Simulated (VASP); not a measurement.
# Al3GaO6 (R3) in VASP: a series of runs

The runs below take Al3GaO6 through single point, with r2SCAN, PBE.

All numbers are computed with VASP 6.6.1; they aren't measurements. Logs are shortened: lines on timing, memory, paths and dates and some standing lists are left out, and cuts for length are marked.

### 1 The cell of the first run

The structure is trigonal, space group R3 (No. 146). The conventional cell has a = 4.816 Å, b = 4.816 Å, c = 13.103 Å, α = 90.00°, β = 90.00°, γ = 120.00°. Within 2.5 Å of Al (site symmetry 3) lie 6 O at 1.86 to 1.98 Å. Al (site symmetry 3) has 6 O at 1.86 to 1.97 Å within 2.5 Å. Al (site symmetry 3) has 6 O at 1.86 to 1.96 Å within 2.5 Å. Within 2.5 Å of Ga (site symmetry 3) lie 6 O at 1.90 to 2.08 Å. Within 3.5 Å of O (site symmetry 1) lie 6 Al at 1.86 to 3.48 Å and 2 Ga at 1.90 to 3.18 Å and 12 O at 2.51 to 3.01 Å. Within 3.0 Å of O (site symmetry 1) lie 3 Al at 1.86 to 1.96 Å and 1 Ga at 2.08 Å and 12 O at 2.59 to 2.90 Å.

### 2 Single point, r2SCAN

The input, POSCAR:

```
Al3GaO6
1.0
    2.4077890398      1.3901376486      4.3678099106
   -2.4077890398      1.3901376486      4.3678099106
    0.0000000000     -2.7802753023      4.3678099090
Al Ga O
3 1 6
Direct
    0.8531575545      0.8531575545      0.8531575545
    0.6482043944      0.6482043944      0.6482043944
    0.3491418545      0.3491418545      0.3491418545
    0.1422502879      0.1422502879      0.1422502879
    0.7353943456      0.4568612171      0.0572660895
    0.9433608430      0.2487596475      0.5656037658
    0.0572660895      0.7353943456      0.4568612171
    0.4568612171      0.0572660895      0.7353943456
    0.5656037658      0.9433608430      0.2487596475
    0.2487596475      0.5656037658      0.9433608430
```

The input, INCAR.step1:

```
SYSTEM = Al3GaO6
ALGO = Normal ; EDIFF = 1E-4
ENCUT = 520 ; GGA = PE
ISMEAR = -1 ; LASPH = .TRUE.
LCHARG = .FALSE. ; LREAL = .FALSE.
LWAVE = .TRUE. ; NBANDS = 40
NELM = 100 ; PREC = Accurate
SIGMA = 0.02
```

The input, INCAR.step2:

```
SYSTEM = Al3GaO6
ALGO = Normal ; EDIFF = 1E-7
ENCUT = 520 ; ISIF = 2
ISMEAR = -1 ; ISTART = 1
LASPH = .TRUE. ; LCHARG = .FALSE.
LMIXTAU = .TRUE. ; LREAL = .FALSE.
LWAVE = .FALSE. ; METAGGA = R2SCAN
NBANDS = 40 ; NELM = 100
PREC = Accurate ; SIGMA = 0.02
```

The input, KPOINTS:

```
k-points
0
G
  6 6 6
  0 0 0
```

Potentials or basis: VASP PAW PBE potentials, release 64 (Al, Ga_d, O).

Launch:

```bash
> cat potpaw_PBE.64/Al/POTCAR potpaw_PBE.64/Ga_d/POTCAR potpaw_PBE.64/O/POTCAR > POTCAR
> cp INCAR.step1 INCAR
> mpirun -np 1 vasp_std > vasp.out
> cp INCAR.step2 INCAR
> mpirun -np 1 vasp_std > vasp.out
```

OUTCAR:

```text
SYSTEM = Al3GaO6
   EDIFF = 1E-7
   ENCUT = 520
   ISIF = 2
   ISMEAR = -1
   ISTART = 1
   LASPH = .TRUE.
   LREAL = .FALSE.
   METAGGA = R2SCAN
   NELM = 100
   PREC = Accurate

 ion  position               nearest neighbor table
   1  0.853  0.853  0.853-  10 1.86   6 1.86   9 1.86   8 1.98   5 1.98   7 1.98   2 2.69   4 2.84
                             4 2.84   4 2.84   2 3.25   2 3.25   2 3.25
   2  0.648  0.648  0.648-   6 1.86  10 1.86   9 1.86   8 1.97   7 1.97   5 1.97   1 2.69   3 2.82
                             3 2.82   3 2.82   1 3.25   1 3.25   1 3.25
   3  0.349  0.349  0.349-   7 1.86   5 1.86   8 1.86   9 1.96   6 1.96  10 1.96   4 2.71   2 2.82
                             2 2.82   2 2.82
   4  0.142  0.142  0.142-   5 1.90   7 1.90   8 1.90   9 2.08  10 2.08   6 2.08   3 2.71   1 2.84
                             1 2.84   1 2.84
   5  0.735  0.457  0.057-   3 1.86   4 1.90   2 1.97   1 1.98
   6  0.943  0.249  0.566-   1 1.86   2 1.86   3 1.96   4 2.08
   7  0.057  0.735  0.457-   3 1.86   4 1.90   2 1.97   1 1.98
   8  0.457  0.057  0.735-   3 1.86   4 1.90   2 1.97   1 1.98
   9  0.566  0.943  0.249-   1 1.86   2 1.86   3 1.96   4 2.08
  10  0.249  0.566  0.943-   1 1.86   2 1.86   3 1.96   4 2.08

  LATTYP: Found a trigonal (rhomboedric) cell.
 ALAT       =     5.1776147170
 COS(alpha) =     0.5674787972

  Lattice vectors:

 A1 = (   2.4077890398,   1.3901376486,   4.3678099106)
 A2 = (  -2.4077890398,   1.3901376486,   4.3678099106)
 A3 = (   0.0000000000,  -2.7802753023,   4.3678099090)

Analysis of symmetry for initial positions (statically):
=====================================================================
 Subroutine PRICEL returns:
 Original cell was already a primitive cell.

 Routine SETGRP: Setting up the symmetry group for a
 trigonal (rhombohedral) supercell.

 Subroutine GETGRP returns: Found  3 space group operations
 (whereof  3 operations were pure point group operations)
 out of a pool of 12 trial point group operations.

The static configuration has the point symmetry C_3 .

Analysis of symmetry for dynamics (positions and initial velocities):
=====================================================================
 Subroutine PRICEL returns:
 Original cell was already a primitive cell.

 Routine SETGRP: Setting up the symmetry group for a
 trigonal (rhombohedral) supercell.

 Subroutine GETGRP returns: Found  3 space group operations
 (whereof  3 operations were pure point group operations)
 out of a pool of 12 trial point group operations.

The dynamic configuration has the point symmetry C_3 .

 Subroutine INISYM returns: Found  3 space group operations
 (whereof  3 operations are pure point group operations),
 and found     1 'primitive' translations

----------------------------------------------------------------------------------------

                                     Primitive cell

  volume of cell :      87.7185

  direct lattice vectors                    reciprocal lattice vectors
     2.407789040  1.390137649  4.367809911     0.207659389  0.119892204  0.076315898
    -2.407789040  1.390137649  4.367809911    -0.207659389  0.119892204  0.076315898
     0.000000000 -2.780275302  4.367809909     0.000000000 -0.239784408  0.076315897

  length of vectors
     5.177614717  5.177614717  5.177614717     0.251636004  0.251636004  0.251636004

  position of ions in fractional coordinates (direct lattice)
     0.853157555  0.853157555  0.853157555
     0.648204394  0.648204394  0.648204394
     0.349141854  0.349141854  0.349141854
     0.142250288  0.142250288  0.142250288
     0.735394346  0.456861217  0.057266089
     0.943360843  0.248759648  0.565603766
     0.057266089  0.735394346  0.456861217
     0.456861217  0.057266089  0.735394346
     0.565603766  0.943360843  0.248759648
     0.248759648  0.565603766  0.943360843

  ion indices of the primitive-cell ions
   primitive index   ion index
                 1           1
                 2           2
                 3           3
                 4           4
                 5           5
                 6           6
                 7           7
                 8           8
                 9           9
                10          10

----------------------------------------------------------------------------------------

 KPOINTS: k-points

Automatic generation of k-mesh.
 Grid dimensions read from file:
 generate k-points for:    6    6    6

 Generating k-lattice:

  Cartesian coordinates                     Fractional coordinates (reciprocal lattice)
     0.034609898  0.019982034  0.012719316     0.166666667  0.000000000  0.000000000
    -0.034609898  0.019982034  0.012719316     0.000000000  0.166666667  0.000000000
     0.000000000 -0.039964068  0.012719316    -0.000000000 -0.000000000  0.166666667

  Length of vectors
     0.041939334  0.041939334  0.041939334

  Shift w.r.t. Gamma in fractional coordinates (k-lattice)
     0.000000000  0.000000000  0.000000000

 Subroutine IBZKPT returns following result:
 ===========================================

 Found     40 irreducible k-points:

 Following reciprocal coordinates:
            Coordinates               Weight
  0.000000  0.000000  0.000000      1.000000
  0.166667 -0.000000 -0.000000      6.000000
  0.333333  0.000000 -0.000000      6.000000
  0.500000  0.000000  0.000000      3.000000
  0.166667  0.166667 -0.000000      6.000000
  0.333333  0.166667 -0.000000      6.000000
[... 16 lines left out ...]
  0.333333  0.333333  0.166667      6.000000
  0.500000  0.333333  0.166667      6.000000
 [... further k-points ...]
   k-points           NKPTS =     40   k-points in BZ     NKDIM =     40   number of bands    NBANDS=     40
   number of dos      NEDOS =    301   number of ions     NIONS =     10
   total plane-waves  NPLWV =  64000
   dimension x,y,z NGX =    40 NGY =   40 NGZ =   40
   dimension x,y,z NGXF=    80 NGYF=   80 NGZF=   80
   ions per type =               3   1   6
   NGX,Y,Z   is equivalent  to a cutoff of  12.84, 12.84, 12.84 a.u.
   NGXF,Y,Z  is equivalent  to a cutoff of  25.69, 25.69, 25.69 a.u.
 SYSTEM =  Al3GaO6
   PREC   = accura    normal or accurate (medium, high low for compatibility)
   ISTART =      1    job   : 0-new  1-cont  2-samecut
   ICHARG =      0    charge: 1-file 2-atom 10-const
   ISPIN  =      1    spin polarized calculation?
   LNONCOLLINEAR =      F non collinear calculations
   LSORBIT =      F    spin-orbit coupling
   LASPH  =      T    aspherical Exc in radial PAW
   ENCUT  =  520.0 eV  38.22 Ry    6.18 a.u.   9.63  9.63  9.63*2*pi/ulx,y,z
   NELM   =    100;   NELMIN=  2; NELMDL=  0     # of ELM steps
   EDIFF  = 0.1E-06   stopping-criterion for ELM
   LREAL  =      F    real-space projection
   EDIFFG = 0.1E-05   stopping-criterion for IOM
   NSW    =      0    number of steps for IOM
   IBRION =     -1    ionic relax: 0-MD 1-quasi-New 2-CG
   NFREE  =      0    steps in history (QN), initial steepest desc. (CG)
   ISIF   =      2    stress and relaxation
   ISYM   =      2    0-nonsym 1-usesym 2-fastsym
   POTIM  = 0.5000    time-step for ionic-motion
   TEBEG  =    0.0;   TEEND  =   0.0 temperature during run
   PSTRESS=    0.0 pullay stress
   NELECT =      58.0000    total number of electrons
   NUPDOWN=      -1.0000    fix difference up-down
   EMIN   =  10.00;   EMAX   =-10.00  energy-range for DOS
   EFERMI =   0.00;   METHOD = LEGACY
   ISMEAR =    -1;   SIGMA  =   0.02  broadening in eV -4-tet -1-fermi 0-gaus
   EFERMI_NEDOS =   21; number of points for ismear=-14 and -15
   IALGO  =     38    algorithm
   IMIX   =      4    mixing-type and parameters
     AMIX     =   0.40;   BMIX     =  1.00
     AMIX_MAG =   1.60;   BMIX_MAG =  1.00
  volume/ion in A,a.u.               =       8.77        59.20
  Fermi-wavevector in a.u.,A,eV,Ry     =   1.426222  2.695169 27.675730  2.034109
  Thomas-Fermi vector in A             =   2.546522
   LORBIT       =      0    0 simple, 1 ext, 2 COOP (PROOUT), +10 PAW based schemes
   METAGGA = R2SCAN    functional components
   LHFCALC =     F    Hartree Fock is set to
   AEXX    =    0.0000 exact exchange contribution
   IVDW    =     0    specifies the selected vdW correction
   LEPSILON=     F    determine dielectric tensor
   LRPA    =     F    only Hartree local field effects (RPA)
 non-spin polarized calculation
  energy-cutoff  :      520.00
  volume of cell :       87.72
 maximum number of plane-waves:      2375
 NGX is ok and might be reduce to    40
   NGX = 19   NGY = 19   NGZ = 19

 number of electron      58.0000005 magnetization

 Free energy of the ion-electron system (eV)
  ---------------------------------------------------
  ext. energy  EPLUGINS =         0.00000000
  ---------------------------------------------------
  free energy    TOTEN  =       -97.72204049 eV

  energy without entropy =      -97.72204049  energy(sigma->0) =      -97.72204049

 E-fermi :   5.8142     XC(G=0): -12.4952

 val. band max:        5.3171958339   @ k =  -0.1667   0.1667   0.0000
 cond. band min:      11.1064209322   @ k =   0.0000   0.0000   0.0000
 fundamental gap:      5.7892250984
 Fermi energy:         5.8141973083

 k-point     1 :       0.0000    0.0000    0.0000
  band No.  band energies     occupation
      1     -14.8225      2.00000
      2     -12.5965      2.00000
      3     -12.4681      2.00000
      4     -12.4681      2.00000
      5     -12.1057      2.00000
      6     -12.1057      2.00000
[... 32 lines left out ...]
     39      19.7399      0.00000
     40      20.7101      0.00000

 k-point     2 :       0.1667   -0.0000   -0.0000
  band No.  band energies     occupation
      1     -14.6850      2.00000
      2     -12.7124      2.00000
      3     -12.5151      2.00000
      4     -12.4525      2.00000
      5     -12.1648      2.00000
      6     -12.1215      2.00000
[... 935 lines left out ...]
     39      19.6044      0.00000
     40      20.1426      0.00000

 k-point    24 :       0.5000    0.3333    0.1667
  band No.  band energies     occupation
      1     -14.0639      2.00000
      2     -13.1534      2.00000
      3     -12.7420      2.00000
      4     -12.6352      2.00000
      5     -12.2630      2.00000
      6     -12.0867      2.00000
[... 32 lines left out ...]
     39      19.6265      0.00000
     40      19.7750      0.00000

 [... further k-points ...]

------------------------ aborting loop because EDIFF is reached ----------------------------------------

  FORCE on cell =-STRESS in cart. coord.  units (eV):
  Direction    XX          YY          ZZ          XY          YZ          ZX
  --------------------------------------------------------------------------------------
  -------------------------------------------------------------------------------------
  Total        0.1471456      0.1471456     -0.0012103     -0.0000183      0.0000000      0.0000000
  in kB        2.6876120      2.6876120     -0.0221057     -0.0003337      0.0000000      0.0000000
  external PRESSURE =       1.7843728 kB  Pullay stress =       0.0000000 kB

 VOLUME and BASIS-vectors are now :
 -----------------------------------------------------------------------------
  energy-cutoff  :      520.00
  volume of cell :       87.72
      direct lattice vectors                 reciprocal lattice vectors
     2.407789040  1.390137649  4.367809911     0.207659389  0.119892204  0.076315898
    -2.407789040  1.390137649  4.367809911    -0.207659389  0.119892204  0.076315898
     0.000000000 -2.780275302  4.367809909     0.000000000 -0.239784408  0.076315897

 POSITION                                       TOTAL-FORCE (eV/Angst)
 -----------------------------------------------------------------------------------
      0.00000     -0.00000     11.17929         0.000000      0.000000     -0.023137
      0.00000     -0.00000      8.49370         0.000000     -0.000000      0.018411
      0.00000     -0.00000      4.57496         0.000000      0.000000     -0.008613
      0.00000     -0.00000      1.86397         0.000000     -0.000000      0.066047
      0.67065      1.49818      5.45767        -0.114670      0.018343     -0.054494
      1.67245      0.08468      7.67741        -0.013117     -0.026115      0.036925
     -1.63279     -0.16829      5.45767         0.041449     -0.108479     -0.054494
      0.96214     -1.32989      5.45767         0.073221      0.090135     -0.054494
     -0.90956      1.40605      7.67741         0.029174      0.001698      0.036925
     -0.76289     -1.49073      7.67741        -0.016057      0.024417      0.036925
 -----------------------------------------------------------------------------------
    total drift:                               -0.000000      0.000000      0.015847

  FREE ENERGIE OF THE ION-ELECTRON SYSTEM (eV)
  ---------------------------------------------------
  free  energy   TOTEN  =       -97.7220404875 eV

  energy  without entropy=      -97.7220404875  energy(sigma->0) =      -97.72204049
```

It took 5 min on 1 thread of Intel Xeon 6975P-C (Granite Rapids), shared host; peak memory 0.32 GiB.

What came out:

```yaml
Free_energy: -97.7220 eV
Pressure: 0.2 GPa
Largest_force: 0.128 eV/Å
Band_gap_on_the_k_mesh: 5.79 eV (least direct gap 5.86 eV)
```

Forces in eV/Å, atoms in the order of the input:
```
Al   0.000  0.000 -0.023
Al   0.000  0.000  0.018
Al   0.000  0.000 -0.009
Ga   0.000  0.000  0.066
O   -0.115  0.018 -0.054
O   -0.013 -0.026  0.037
O    0.041 -0.108 -0.054
O    0.073  0.090 -0.054
O    0.029  0.002  0.037
O   -0.016  0.024  0.037
```

Stress tensor (GPa, compression positive):
```
0.27 0.00 0.00
0.00 0.27 0.00
0.00 0.00 0.00
```

Caveat: the PAW data sets were made with another functional, which shifts forces and pressure a little. A k mesh can miss the band edges.

[end of part 1 of 3]
